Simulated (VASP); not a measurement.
# Hf3N4 (Pnma) in VASP: single point with PBE

Aim: the single point of Hf3N4 with PBE.

All numbers are computed with VASP 6.6.1; they aren't measurements. Logs are shortened: lines on timing, memory, paths and dates and some standing lists are left out, and cuts for length are marked.

## (1) The cell of the first run

It takes space group Pnma (No. 62, orthorhombic). The conventional cell has a = 9.849 Å, b = 3.251 Å, c = 10.738 Å, α = 90.00°, β = 90.00°, γ = 90.00°. Within 2.8 Å of Hf (site symmetry m) lie 6 N at 2.09 to 2.38 Å. Within 2.8 Å of Hf (site symmetry m) lie 7 N at 2.10 to 2.75 Å. Hf (site symmetry m) has 6 N at 2.09 to 2.31 Å within 2.8 Å. Within 3.3 Å of N (site symmetry m) lie 5 Hf at 2.09 to 3.10 Å and 10 N at 2.85 to 3.25 Å. Within 3.0 Å of N (site symmetry m) lie 4 Hf at 2.09 to 2.17 Å and 6 N at 2.68 to 3.00 Å. N (site symmetry m) has 6 Hf at 2.29 to 2.75 Å and 12 N at 2.99 to 3.25 Å within 3.3 Å. Within 3.3 Å of N (site symmetry m) lie 5 Hf at 2.12 to 2.46 Å and 10 N at 2.86 to 3.25 Å.

## (2) Single point, PBE

Input file INCAR:

```
PREC     = Accurate       # precision mode
ENCUT    = 520            # plane-wave cutoff, eV
EDIFF    = 1E-7           # SCF threshold, eV
ISMEAR   = 0              # smearing method
SIGMA    = 0.1            # smearing width, eV
LREAL    = Auto         
LASPH    = T              # aspherical terms in the spheres
NELM     = 100            # most SCF steps
ALGO     = Normal         # electronic algorithm
ISIF     = 2              # what is computed and relaxed
LWAVE    = F              # write WAVECAR
LCHARG   = F              # write CHGCAR
GGA      = PE             # functional
NBANDS   = 120            # bands
```

Input file KPOINTS:

```
regular mesh
0
Gamma
  2 6 2
```

Input file POSCAR:

```
Hf3N4
1.0
    9.8494075690      0.0000000000      0.0000000000
    0.0000000000      3.2505181667      0.0000000000
    0.0000000000      0.0000000000     10.7378031493
Hf N
12 16
Direct
    0.0697676632      0.7500000000      0.8749239115
    0.1064367635      0.7500000000      0.4069006909
    0.2267418850      0.7500000000      0.1458915619
    0.2732581150      0.2500000000      0.6458915619
    0.3935632365      0.2500000000      0.9069006909
    0.4302323368      0.2500000000      0.3749239115
    0.5697676632      0.7500000000      0.6250760885
    0.6064367635      0.7500000000      0.0930993091
    0.7267418850      0.7500000000      0.3541084381
    0.7732581150      0.2500000000      0.8541084381
    0.8935632365      0.2500000000      0.5930993091
    0.9302323368      0.2500000000      0.1250760885
    0.0086713470      0.7500000000      0.2247442467
    0.1031693016      0.2500000000      0.5300318403
    0.1416063836      0.2500000000      0.0174869851
    0.2384254047      0.2500000000      0.2850199783
    0.2615745953      0.7500000000      0.7850199783
    0.3583936164      0.7500000000      0.5174869851
    0.3968306984      0.7500000000      0.0300318403
    0.4913286530      0.2500000000      0.7247442467
    0.5086713470      0.7500000000      0.2752557533
    0.6031693016      0.2500000000      0.9699681597
    0.6416063836      0.2500000000      0.4825130149
    0.7384254047      0.2500000000      0.2149800217
    0.7615745953      0.7500000000      0.7149800217
    0.8583936164      0.7500000000      0.9825130149
    0.8968306984      0.7500000000      0.4699681597
    0.9913286530      0.2500000000      0.7752557533
```

Potentials or basis: VASP PAW PBE potentials, release 64 (Hf_pv, N).

On the command line:

```console
> cat potpaw_PBE.64/Hf_pv/POTCAR potpaw_PBE.64/N/POTCAR > POTCAR
> mpirun -np 1 vasp_std > vasp.out
```

OUTCAR:

```text
PREC = Accurate
   ENCUT = 520
   EDIFF = 1E-7
   ISMEAR = 0
   LREAL = Auto
   LASPH = T
   NELM = 100
   ISIF = 2
   GGA = PE

 ion  position               nearest neighbor table
   1  0.070  0.750  0.875-  28 2.09  28 2.09  17 2.12  15 2.34  15 2.34  26 2.38   3 3.29  10 3.35
                            10 3.35  12 3.43  12 3.43   4 3.56   4 3.56   5 3.60   5 3.60  11 3.85
   2  0.106  0.750  0.407-  14 2.10  14 2.10  27 2.17  13 2.18  16 2.46  16 2.46  18 2.75   3 3.04
                            11 3.32  11 3.32   4 3.45   4 3.45   6 3.60   6 3.60   9 3.78  12 3.85
   3  0.227  0.750  0.146-  19 2.09  16 2.21  16 2.21  15 2.29  15 2.29  13 2.31   2 3.04   1 3.29
                            12 3.35  12 3.35   5 3.45   5 3.45   6 3.56   6 3.56   8 3.78
   4  0.273  0.250  0.646-  14 2.09  17 2.21  17 2.21  18 2.29  18 2.29  20 2.31   5 3.04   6 3.29
                             7 3.35   7 3.35   2 3.45   2 3.45   1 3.56   1 3.56  11 3.78
   5  0.394  0.250  0.907-  19 2.10  19 2.10  22 2.17  20 2.18  17 2.46  17 2.46  15 2.75   4 3.04
                             8 3.32   8 3.32   3 3.45   3 3.45   1 3.60   1 3.60  10 3.78   7 3.85
   6  0.430  0.250  0.375-  21 2.09  21 2.09  16 2.12  18 2.34  18 2.34  23 2.38   4 3.29   9 3.35
                             9 3.35   7 3.43   7 3.43   3 3.56   3 3.56   2 3.60   2 3.60   8 3.85
   7  0.570  0.750  0.625-  20 2.09  20 2.09  25 2.12  23 2.34  23 2.34  18 2.38   9 3.29   4 3.35
                             4 3.35   6 3.43   6 3.43  10 3.56  10 3.56  11 3.60  11 3.60   5 3.85
   8  0.606  0.750  0.093-  22 2.10  22 2.10  19 2.17  21 2.18  24 2.46  24 2.46  26 2.75   9 3.04
                             5 3.32   5 3.32  10 3.45  10 3.45  12 3.60  12 3.60   3 3.78   6 3.85
   9  0.727  0.750  0.354-  27 2.09  24 2.21  24 2.21  23 2.29  23 2.29  21 2.31   8 3.04   7 3.29
[... 9 lines left out ...]
  15  0.142  0.250  0.017-   3 2.29   3 2.29   1 2.34   1 2.34  12 2.38   5 2.75
  16  0.238  0.250  0.285-   6 2.12   3 2.21   3 2.21   2 2.46   2 2.46
  17  0.262  0.750  0.785-   1 2.12   4 2.21   4 2.21   5 2.46   5 2.46
  18  0.358  0.750  0.517-   4 2.29   4 2.29   6 2.34   6 2.34   7 2.38   2 2.75
  19  0.397  0.750  0.030-   3 2.09   5 2.10   5 2.10   8 2.17
  20  0.491  0.250  0.725-   7 2.09   7 2.09   5 2.18   4 2.31
  21  0.509  0.750  0.275-   6 2.09   6 2.09   8 2.18   9 2.31
  22  0.603  0.250  0.970-  10 2.09   8 2.10   8 2.10   5 2.17
  23  0.642  0.250  0.483-   9 2.29   9 2.29   7 2.34   7 2.34   6 2.38  11 2.75
  24  0.738  0.250  0.215-  12 2.12   9 2.21   9 2.21   8 2.46   8 2.46
  25  0.762  0.750  0.715-   7 2.12  10 2.21  10 2.21  11 2.46  11 2.46
  26  0.858  0.750  0.983-  10 2.29  10 2.29  12 2.34  12 2.34   1 2.38   8 2.75
  27  0.897  0.750  0.470-   9 2.09  11 2.10  11 2.10   2 2.17
  28  0.991  0.250  0.775-   1 2.09   1 2.09  11 2.18  10 2.31

  LATTYP: Found a simple orthorhombic cell.
 ALAT       =     3.2505181667
 B/A-ratio  =     3.0301038370
 C/A-ratio  =     3.3034127479

  Lattice vectors:

[... 188 lines left out ...]
   EMIN   =  10.00;   EMAX   =-10.00  energy-range for DOS
   EFERMI =   0.00;   METHOD = LEGACY
   ISMEAR =     0;   SIGMA  =   0.10  broadening in eV -4-tet -1-fermi 0-gaus
   EFERMI_NEDOS =   21; number of points for ismear=-14 and -15
   IALGO  =     38    algorithm
   IMIX   =      4    mixing-type and parameters
     AMIX     =   0.40;   BMIX     =  1.00
     AMIX_MAG =   1.60;   BMIX_MAG =  1.00
  volume/ion in A,a.u.               =      12.28        82.85
  Fermi-wavevector in a.u.,A,eV,Ry     =   1.366655  2.582603 25.412212  1.867745
  Thomas-Fermi vector in A             =   2.492776
   LORBIT       =      0    0 simple, 1 ext, 2 COOP (PROOUT), +10 PAW based schemes
   GGA     = PE    functional components
   LHFCALC =     F    Hartree Fock is set to
   AEXX    =    0.0000 exact exchange contribution
   IVDW    =     0    specifies the selected vdW correction
   LEPSILON=     F    determine dielectric tensor
   LRPA    =     F    only Hartree local field effects (RPA)
 non-spin polarized calculation
 Gauss-broadening in eV      SIGMA  =   0.10
  energy-cutoff  :      520.00
  volume of cell :      343.78
 maximum number of plane-waves:      9320
 NGX is ok and might be reduce to    80
   NGX = 37   NGY = 13   NGZ = 39

 number of electron     200.0000023 magnetization

 Free energy of the ion-electron system (eV)
  ---------------------------------------------------
  ext. energy  EPLUGINS =         0.00000000
  ---------------------------------------------------
  free energy    TOTEN  =      -299.19055426 eV

  energy without entropy =     -299.19055426  energy(sigma->0) =     -299.19055426

 E-fermi :   5.7710     XC(G=0): -11.8805

 val. band max:        5.2318833345   @ k =   0.0000   0.0000   0.0000
 cond. band min:       6.2330726794   @ k =   0.0000   0.0000   0.0000
 fundamental gap:      1.0011893449
 Fermi energy:         5.7710335791

 k-point     1 :       0.0000    0.0000    0.0000
  band No.  band energies     occupation
      1     -25.3468      2.00000
      2     -25.2631      2.00000
      3     -25.2557      2.00000
      4     -25.2482      2.00000
      5     -25.2177      2.00000
      6     -25.2170      2.00000
[... 1829 lines left out ...]
    111       8.9863      0.00000
    112       8.9863      0.00000
 [bands above 112 left out]

------------------------ aborting loop because EDIFF is reached ----------------------------------------

  FORCE on cell =-STRESS in cart. coord.  units (eV):
  Direction    XX          YY          ZZ          XY          YZ          ZX
  --------------------------------------------------------------------------------------
  -------------------------------------------------------------------------------------
  Total       -4.0546400     -4.4564501     -4.2179058      0.0000000      0.0000000      0.0000000
  in kB      -18.8966463    -20.7692819    -19.6575464      0.0000000      0.0000000      0.0000000
  external PRESSURE =     -19.7744916 kB  Pullay stress =       0.0000000 kB

 VOLUME and BASIS-vectors are now :
 -----------------------------------------------------------------------------
  energy-cutoff  :      520.00
  volume of cell :      343.78
      direct lattice vectors                 reciprocal lattice vectors
     9.849407569  0.000000000  0.000000000     0.101528949  0.000000000  0.000000000
     0.000000000  3.250518167  0.000000000     0.000000000  0.307643258  0.000000000
     0.000000000  0.000000000 10.737803149     0.000000000  0.000000000  0.093128919

 POSITION                                       TOTAL-FORCE (eV/Angst)
 -----------------------------------------------------------------------------------
      0.68717      2.43789      9.39476        -0.008830      0.000000     -0.023098
      1.04834      2.43789      4.36922        -0.058277     -0.000000      0.037700
      2.23327      2.43789      1.56655        -0.034322      0.000000      0.012277
      2.69143      0.81263      6.93546         0.034322      0.000000      0.012277
      3.87636      0.81263      9.73812         0.058277     -0.000000      0.037700
      4.23753      0.81263      4.02586         0.008830     -0.000000     -0.023098
[... 20 lines left out ...]
      8.83325      2.43789      5.04643        -0.001648      0.000000      0.048492
      9.76400      0.81263      8.32454        -0.013791     -0.000000      0.052960
 -----------------------------------------------------------------------------------
    total drift:                                0.000000      0.000000     -0.000000

  FREE ENERGIE OF THE ION-ELECTRON SYSTEM (eV)
  ---------------------------------------------------
  free  energy   TOTEN  =      -299.1905542621 eV

  energy  without entropy=     -299.1905542621  energy(sigma->0) =     -299.19055426
```

OSZICAR:

```text
N       E                     dE             d eps       ncg     rms          rms(c)
DAV:   1     0.122222094007E+04    0.12222E+04   -0.11006E+05  3840   0.165E+03
DAV:   2    -0.251556975873E+03   -0.14738E+04   -0.14170E+04  4736   0.433E+02
DAV:   3    -0.355355122306E+03   -0.10380E+03   -0.10285E+03  4456   0.938E+01
DAV:   4    -0.357768538081E+03   -0.24134E+01   -0.24024E+01  4512   0.152E+01
DAV:   5    -0.357831210701E+03   -0.62673E-01   -0.62561E-01  4464   0.215E+00    0.184E+02
DAV:   6    -0.299742377705E+03    0.58089E+02   -0.35185E+02  4264   0.419E+01    0.147E+02
DAV:   7    -0.299566170804E+03    0.17621E+00   -0.29242E+01  4376   0.152E+01    0.619E+01
DAV:   8    -0.299285057009E+03    0.28111E+00   -0.24917E+00  4832   0.449E+00    0.119E+01
DAV:   9    -0.299192334620E+03    0.92722E-01   -0.38809E-01  4408   0.232E+00    0.651E+00
DAV:  10    -0.299193439555E+03   -0.11049E-02   -0.10502E-01  4744   0.958E-01    0.648E-01
DAV:  11    -0.299190194732E+03    0.32448E-02   -0.16184E-02  5048   0.482E-01    0.572E-01
DAV:  12    -0.299190790524E+03   -0.59579E-03   -0.36766E-03  4400   0.182E-01    0.871E-01
DAV:  13    -0.299190536031E+03    0.25449E-03   -0.89411E-04  4552   0.115E-01    0.147E-01
DAV:  14    -0.299190559407E+03   -0.23376E-04   -0.27849E-04  4872   0.480E-02    0.786E-02
DAV:  15    -0.299190557258E+03    0.21489E-05   -0.20742E-05  4864   0.168E-02    0.430E-02
DAV:  16    -0.299190553638E+03    0.36196E-05   -0.93867E-06  4520   0.919E-03    0.321E-02
DAV:  17    -0.299190554183E+03   -0.54439E-06   -0.45012E-06  5200   0.670E-03    0.661E-03
DAV:  18    -0.299190554262E+03   -0.79512E-07   -0.73525E-07  3760   0.250E-03
   1 F= -.29919055E+03 E0= -.29919055E+03  d E =-.125916E-11
```

Run time: 31 min. Hardware: 1 thread of Intel Xeon Platinum 8259CL at 2.50GHz (Skylake/Cascade Lake), shared host; peak memory 0.64 GiB.

What came out:

- Free energy: -299.1906 eV
- Pressure: -2.0 GPa
- Largest force: 0.069 eV/Å
- Band gap on the k mesh: 1.00 eV

Forces on the atoms (eV/Å):
```
Hf  -0.009  0.000 -0.023
Hf  -0.058  0.000  0.038
Hf  -0.034  0.000  0.012
Hf   0.034  0.000  0.012
Hf   0.058  0.000  0.038
Hf   0.009  0.000 -0.023
Hf  -0.009  0.000  0.023
Hf  -0.058  0.000 -0.038
Hf  -0.034  0.000 -0.012
Hf   0.034  0.000 -0.012
Hf   0.058  0.000 -0.038
Hf   0.009  0.000  0.023
N    0.014  0.000 -0.053
N    0.002  0.000 -0.048
N   -0.017  0.000  0.016
N    0.035  0.000 -0.025
N   -0.035  0.000 -0.025
N    0.017  0.000  0.016
N   -0.002  0.000 -0.048
N   -0.014  0.000 -0.053
N    0.014  0.000  0.053
N    0.002  0.000  0.048
N   -0.017  0.000 -0.016
N    0.035  0.000  0.025
N   -0.035  0.000  0.025
N    0.017  0.000 -0.016
N   -0.002  0.000  0.048
N   -0.014  0.000  0.053
```

Caveat: spin-orbit coupling is left out, which moves the levels of the heavy elements. A k mesh can miss the band edges.
